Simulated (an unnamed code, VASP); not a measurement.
Two plane-wave programs on Al

```xyz
3
Lattice="4.5783 0.0000 0.0000 -2.2891 3.9649 0.0000 0.0000 0.0000 2.8326" Properties=species:S:1:pos:R:3 pbc="T T T"
Al    2.2891    3.9649    0.0000
Al    0.0000    2.6433    1.4163
Al    2.2891    1.3216    1.4163
```

Alike in both runs: task single point; functional LDA; k mesh 9 × 9 × 13; occupations fermi-dirac, width 0.1 eV; no spin polarisation.

|  | VASP | unnamed code |
| --- | --- | --- |
| version | VASP 6.6.1 | unnamed code |
| potentials or method | VASP PAW LDA potentials, release 64 (Al), cutoff 520 eV | plane waves (420 eV) with PAW, scalar-relativistic |
| valence electrons in the cell | 9 | 9 |

The unnamed code gave:

```
pressure (GPa)                                                : -2.7
traceless stress, the component that is largest in VASP (GPa) : -1.64
```

What did VASP give for the same quantities?

Pressure (GPa): -2.7; traceless stress, the component that is largest in VASP (GPa): -1.65.

LDA's correlation is that of Perdew and Zunger in VASP and of Perdew and Wang (1992) in the unnamed code.
